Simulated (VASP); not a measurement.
# Pt (P-1) in VASP: single point with LDA

Aim: the single point of Pt with LDA.

Everything below comes from runs of VASP 6.6.1. Logs are shortened: lines on timing, memory, paths and dates and some standing lists are left out, and cuts for length are marked.

### 1 The cell of the first run

The typed cell holds 2 atoms: a = 2.708 Å, b = 2.708 Å, c = 4.678 Å, α = 90.00°, β = 90.00°, γ = 120.00°.

### 2 Single point, LDA (atoms moved at random)

INCAR reads:

```
SYSTEM = Pt
PREC = Accurate
ENCUT = 570
EDIFF = 1E-6
ISMEAR = 0
SIGMA = 0.15
LREAL = .FALSE.
LASPH = .TRUE.
NELM = 120
ALGO = Normal
ISIF = 2
LWAVE = .FALSE.
LCHARG = .TRUE.
GGA = CA
LELF = .TRUE.
LVHAR = .TRUE.
NBANDS = 25
GGA_COMPAT = .FALSE.
```

KPOINTS reads:

```
Automatic mesh
0
G
  12 12 8
  0 0 0
```

POSCAR reads:

```
Pt
1.0
    2.7079582014      0.0000000000      0.0000000000
   -1.3539791007      2.3451605948      0.0000000000
    0.0000000000      0.0000000000      4.6781625695
Pt
2
Direct
    0.7244351178      0.4353259053      0.7596112950
    0.2755648822      0.5646740947      0.2403887050
```

Potentials or basis: VASP PAW LDA potentials, release 64 (Pt_sv_GW).

Launch:

```bash
$ cat potpaw_LDA.64/Pt_sv_GW/POTCAR > POTCAR
$ mpirun -np 1 vasp_std > vasp.out
```

OUTCAR:

```text
SYSTEM = Pt
   PREC = Accurate
   ENCUT = 570
   EDIFF = 1E-6
   ISMEAR = 0
   LREAL = .FALSE.
   LASPH = .TRUE.
   NELM = 120
   ISIF = 2
   GGA = CA

 ion  position               nearest neighbor table
   1  0.724  0.435  0.760-   2 2.62   2 2.66   2 2.78   2 2.82   2 3.04   2 3.17
   2  0.276  0.565  0.240-   1 2.62   1 2.66   1 2.78   1 2.82   1 3.04   1 3.17

  LATTYP: Found a hexagonal cell.
 ALAT       =     2.7079582014
 C/A-ratio  =     1.7275608490

  Lattice vectors:

 A1 = (   2.7079582014,   0.0000000000,   0.0000000000)
 A2 = (  -1.3539791007,   2.3451605948,   0.0000000000)
 A3 = (   0.0000000000,   0.0000000000,   4.6781625695)

Analysis of symmetry for initial positions (statically):
=====================================================================
 Subroutine PRICEL returns:
 Original cell was already a primitive cell.

 Routine SETGRP: Setting up the symmetry group for a
 hexagonal supercell.

 Subroutine GETGRP returns: Found  2 space group operations
 (whereof  2 operations were pure point group operations)
 out of a pool of 24 trial point group operations.

The static configuration has the point symmetry S_2 .

Analysis of symmetry for dynamics (positions and initial velocities):
=====================================================================
 Subroutine PRICEL returns:
 Original cell was already a primitive cell.

 Routine SETGRP: Setting up the symmetry group for a
 hexagonal supercell.

 Subroutine GETGRP returns: Found  2 space group operations
 (whereof  2 operations were pure point group operations)
 out of a pool of 24 trial point group operations.

The dynamic configuration has the point symmetry S_2 .

 Subroutine INISYM returns: Found  2 space group operations
 (whereof  2 operations are pure point group operations),
 and found     1 'primitive' translations

----------------------------------------------------------------------------------------

                                     Primitive cell

  volume of cell :      29.7091

  direct lattice vectors                    reciprocal lattice vectors
     2.707958201  0.000000000  0.000000000     0.369281919  0.213205015  0.000000000
    -1.353979101  2.345160595  0.000000000     0.000000000  0.426410030  0.000000000
     0.000000000  0.000000000  4.678162570     0.000000000  0.000000000  0.213759138

  length of vectors
     2.707958201  2.707958201  4.678162570     0.426410030  0.426410030  0.213759138

  position of ions in fractional coordinates (direct lattice)
     0.724435118  0.435325905  0.759611295
     0.275564882  0.564674095  0.240388705

  ion indices of the primitive-cell ions
   primitive index   ion index
                 1           1
                 2           2

----------------------------------------------------------------------------------------

 KPOINTS: Automatic mesh

Automatic generation of k-mesh.
 Grid dimensions read from file:
 generate k-points for:   12   12    8

 Generating k-lattice:

  Cartesian coordinates                     Fractional coordinates (reciprocal lattice)
     0.030773493  0.017767085  0.000000000     0.083333333  0.000000000  0.000000000
     0.000000000  0.035534169  0.000000000     0.000000000  0.083333333  0.000000000
     0.000000000  0.000000000  0.026719892     0.000000000  0.000000000  0.125000000

  Length of vectors
     0.035534169  0.035534169  0.026719892

  Shift w.r.t. Gamma in fractional coordinates (k-lattice)
     0.000000000  0.000000000  0.000000000

 Subroutine IBZKPT returns following result:
 ===========================================

 Found    580 irreducible k-points:

 Following reciprocal coordinates:
            Coordinates               Weight
  0.000000  0.000000  0.000000      1.000000
  0.083333  0.000000  0.000000      2.000000
  0.000000  0.083333  0.000000      2.000000
 -0.083333  0.083333  0.000000      2.000000
  0.166667 -0.000000  0.000000      2.000000
  0.000000  0.166667  0.000000      2.000000
[... 16 lines left out ...]
  0.166667  0.083333  0.000000      2.000000
 -0.083333  0.250000  0.000000      2.000000
 [... further k-points ...]
   k-points           NKPTS =    580   k-points in BZ     NKDIM =    580   number of bands    NBANDS=     25
   number of dos      NEDOS =    301   number of ions     NIONS =      2
   total plane-waves  NPLWV =  20736
   dimension x,y,z NGX =    24 NGY =   24 NGZ =   36
   dimension x,y,z NGXF=    48 NGYF=   48 NGZF=   72
   ions per type =               2
   NGX,Y,Z   is equivalent  to a cutoff of  14.73, 14.73, 12.79 a.u.
   NGXF,Y,Z  is equivalent  to a cutoff of  29.47, 29.47, 25.59 a.u.
 SYSTEM =  Pt
   PREC   = accura    normal or accurate (medium, high low for compatibility)
   ISTART =      0    job   : 0-new  1-cont  2-samecut
   ICHARG =      2    charge: 1-file 2-atom 10-const
   ISPIN  =      1    spin polarized calculation?
   LNONCOLLINEAR =      F non collinear calculations
   LSORBIT =      F    spin-orbit coupling
   LASPH  =      T    aspherical Exc in radial PAW
   ENCUT  =  570.0 eV  41.89 Ry    6.47 a.u.   5.27  5.27  9.11*2*pi/ulx,y,z
   NELM   =    120;   NELMIN=  2; NELMDL= -5     # of ELM steps
   EDIFF  = 0.1E-05   stopping-criterion for ELM
   LREAL  =      F    real-space projection
   EDIFFG = 0.1E-04   stopping-criterion for IOM
   NSW    =      0    number of steps for IOM
   IBRION =     -1    ionic relax: 0-MD 1-quasi-New 2-CG
   NFREE  =      0    steps in history (QN), initial steepest desc. (CG)
   ISIF   =      2    stress and relaxation
   ISYM   =      2    0-nonsym 1-usesym 2-fastsym
   POTIM  = 0.5000    time-step for ionic-motion
   TEBEG  =    0.0;   TEEND  =   0.0 temperature during run
   PSTRESS=    0.0 pullay stress
   NELECT =      36.0000    total number of electrons
   NUPDOWN=      -1.0000    fix difference up-down
   EMIN   =  10.00;   EMAX   =-10.00  energy-range for DOS
   EFERMI =   0.00;   METHOD = LEGACY
   ISMEAR =     0;   SIGMA  =   0.15  broadening in eV -4-tet -1-fermi 0-gaus
   EFERMI_NEDOS =   21; number of points for ismear=-14 and -15
   IALGO  =     38    algorithm
   IMIX   =      4    mixing-type and parameters
     AMIX     =   0.40;   BMIX     =  1.00
     AMIX_MAG =   1.60;   BMIX_MAG =  1.00
  volume/ion in A,a.u.               =      14.85       100.24
  Fermi-wavevector in a.u.,A,eV,Ry     =   1.745336  3.298207 41.446037  3.046198
  Thomas-Fermi vector in A             =   2.817043
   LORBIT       =      0    0 simple, 1 ext, 2 COOP (PROOUT), +10 PAW based schemes
   GGA     = CA    functional components
   LHFCALC =     F    Hartree Fock is set to
   AEXX    =    0.0000 exact exchange contribution
   IVDW    =     0    specifies the selected vdW correction
   LEPSILON=     F    determine dielectric tensor
   LRPA    =     F    only Hartree local field effects (RPA)
 non-spin polarized calculation
 Gauss-broadening in eV      SIGMA  =   0.15
  energy-cutoff  :      570.00
  volume of cell :       29.71
 maximum number of plane-waves:       932
 NGX is ok and might be reduce to    24

 number of electron      36.0000000 magnetization

 Free energy of the ion-electron system (eV)
  ---------------------------------------------------
  ext. energy  EPLUGINS =         0.00000000
  ---------------------------------------------------
  free energy    TOTEN  =       -14.54810536 eV

  energy without entropy =      -14.52005521  energy(sigma->0) =      -14.53408028

 E-fermi :  10.7308     XC(G=0): -14.4567

 val. band max:       10.7305791878   @ k =   0.2500   0.2500   0.5000
 cond. band min:      10.7307933403   @ k =  -0.4167   0.4167   0.3750
 fundamental gap:      0.0002141525
 Fermi energy:        10.7307637879

 k-point     1 :       0.0000    0.0000    0.0000
  band No.  band energies     occupation
      1     -87.6182      2.00000
      2     -87.5842      2.00000
      3     -42.2317      2.00000
      4     -41.9393      2.00000
      5     -41.8283      2.00000
      6     -41.7549      2.00000
[... 17 lines left out ...]
     24      26.8833      0.00000
     25      30.8009      0.00000

 k-point     2 :       0.0833    0.0000    0.0000
  band No.  band energies     occupation
      1     -87.6163      2.00000
      2     -87.5833      2.00000
      3     -42.2200      2.00000
      4     -41.9655      2.00000
      5     -41.8585      2.00000
      6     -41.7683      2.00000
[... 17 lines left out ...]
     24      27.2877      0.00000
     25      30.2846      0.00000

 k-point     3 :       0.0000    0.0833    0.0000
  band No.  band energies     occupation
      1     -87.6165      2.00000
      2     -87.5830      2.00000
      3     -42.2253      2.00000
      4     -41.9479      2.00000
      5     -41.8361      2.00000
      6     -41.7909      2.00000
[... 17 lines left out ...]
     24      26.9275      0.00000
     25      30.1579      0.00000

 k-point     4 :      -0.0833    0.0833    0.0000
  band No.  band energies     occupation
      1     -87.6163      2.00000
      2     -87.5833      2.00000
      3     -42.2202      2.00000
      4     -41.9649      2.00000
      5     -41.8584      2.00000
      6     -41.7680      2.00000
[... 17 lines left out ...]
     24      27.2845      0.00000
     25      29.8820      0.00000

 k-point     5 :       0.1667   -0.0000    0.0000
  band No.  band energies     occupation
      1     -87.6089      2.00000
      2     -87.5792      2.00000
      3     -42.1869      2.00000
      4     -42.0377      2.00000
      5     -41.9429      2.00000
      6     -41.8000      2.00000
[... 17 lines left out ...]
     24      28.1676      0.00000
     25      28.7416      0.00000

 k-point     6 :       0.0000    0.1667    0.0000
  band No.  band energies     occupation
      1     -87.6107      2.00000
      2     -87.5775      2.00000
      3     -42.2073      2.00000
      4     -41.9701      2.00000
      5     -41.8854      2.00000
      6     -41.8565      2.00000
[... 17 lines left out ...]
     24      27.6279      0.00000
     25      28.6560      0.00000
[... 393 lines left out ...]
 k-point    21 :      -0.0833    0.1667    0.0000
  band No.  band energies     occupation
      1     -87.6122      2.00000
      2     -87.5797      2.00000
      3     -42.2079      2.00000
      4     -41.9835      2.00000
      5     -41.8855      2.00000
      6     -41.8220      2.00000
[... 17 lines left out ...]
     24      27.4353      0.00000
     25      29.1445      0.00000

 k-point    22 :      -0.1667    0.0833    0.0000
  band No.  band energies     occupation
      1     -87.6110      2.00000
      2     -87.5809      2.00000
      3     -42.1929      2.00000
      4     -42.0240      2.00000
      5     -41.9264      2.00000
      6     -41.7759      2.00000
[... 17 lines left out ...]
     24      28.3147      0.00000
     25      28.5630      0.00000

 k-point    23 :       0.1667    0.0833    0.0000
  band No.  band energies     occupation
      1     -87.6036      2.00000
      2     -87.5743      2.00000
      3     -42.1715      2.00000
      4     -42.0715      2.00000
      5     -41.9905      2.00000
      6     -41.8550      2.00000
[... 17 lines left out ...]
     24      28.2623      0.00000
     25      28.6983      0.00000

 k-point    24 :      -0.0833    0.2500    0.0000
  band No.  band energies     occupation
      1     -87.6050      2.00000
      2     -87.5730      2.00000
      3     -42.1864      2.00000
      4     -42.0168      2.00000
      5     -41.9646      2.00000
      6     -41.8920      2.00000
[... 17 lines left out ...]
     24      27.6421      0.00000
     25      29.5364      0.00000

 [... further k-points ...]

------------------------ aborting loop because EDIFF is reached ----------------------------------------

  FORCE on cell =-STRESS in cart. coord.  units (eV):
  Direction    XX          YY          ZZ          XY          YZ          ZX
  --------------------------------------------------------------------------------------
  -------------------------------------------------------------------------------------
  Total        0.1083851      0.2005338      0.7094034      0.0582211      0.1659476      0.1241607
  in kB        5.8450787     10.8145443     38.2572742      3.1397918      8.9493524      6.6958395
  external PRESSURE =      18.3056324 kB  Pullay stress =       0.0000000 kB

 VOLUME and BASIS-vectors are now :
 -----------------------------------------------------------------------------
  energy-cutoff  :      570.00
  volume of cell :       29.71
      direct lattice vectors                 reciprocal lattice vectors
     2.707958201  0.000000000  0.000000000     0.369281919  0.213205015  0.000000000
    -1.353979101  2.345160595  0.000000000     0.000000000  0.426410030  0.000000000
     0.000000000  0.000000000  4.678162570     0.000000000  0.000000000  0.213759138

 POSITION                                       TOTAL-FORCE (eV/Angst)
 -----------------------------------------------------------------------------------
      1.37232      1.02091      3.55359        -0.123109      0.179423     -1.253105
     -0.01834      1.32425      1.12458         0.123109     -0.179423      1.253105
 -----------------------------------------------------------------------------------
    total drift:                               -0.000000      0.000000      0.000000

  FREE ENERGIE OF THE ION-ELECTRON SYSTEM (eV)
  ---------------------------------------------------
  free  energy   TOTEN  =       -14.5481053580 eV

  energy  without entropy=      -14.5200552104  energy(sigma->0) =      -14.53408028
```

Run time: 1.9 min. Hardware: 1 thread of Intel Xeon 6975P-C (Granite Rapids), shared host; peak memory 0.48 GiB.

What came out:

```
Free energy            : -14.5481 eV
Pressure               : 1.8 GPa
Largest force          : 1.272 eV/Å
Band gap on the k mesh : zero (bands 18 and 19 overlap by 1.72 eV)
```

Forces on the atoms (eV/Å):
```
Pt  -0.123  0.179 -1.253
Pt   0.123 -0.179  1.253
```

Levels at points of the mesh, in eV from the Fermi level:
```
           k point  band 14  band 15  band 16  band 17  band 18  band 19  band 20  band 21  band 22  band 23
(0.00, 0.00, 0.00)    -3.28    -3.16    -2.90    -1.34    -0.89    -0.78     0.53     5.29    14.84    15.82
(0.50, 0.00, 0.00)    -3.49    -2.82    -0.85     0.28     0.54     2.98     3.36     8.40     9.02    11.17
(0.00, 0.50, 0.00)    -2.05    -1.44     0.19     0.28     0.58     1.18     4.93     6.09     6.56    11.88
(0.50, 0.50, 0.00)    -3.45    -2.73    -0.98     0.30     0.52     2.83     3.51     8.15     9.28    10.72
(0.00, 0.00, 0.50)    -3.68    -3.68    -3.53    -1.68    -0.98    -0.96    -0.86    11.58    13.29    15.87
(0.50, 0.00, 0.50)    -1.63    -0.03     0.20     0.38     0.47     0.78     1.08     7.32     7.51    12.95
(0.00, 0.50, 0.50)    -2.47    -2.45    -1.79     0.39     0.48     2.81     3.37     5.61     5.91    15.74
(0.50, 0.50, 0.50)    -1.66    -0.19     0.05     0.39     0.45     0.96     1.29     7.22     7.47    12.92
```

Caveat: the cell differs from its parent crystal (atoms moved at random); spin-orbit coupling is left out, which moves the levels of the heavy elements; forces of over 1 eV/Å act on the atoms, so gaps and moduli don't describe the material at rest.
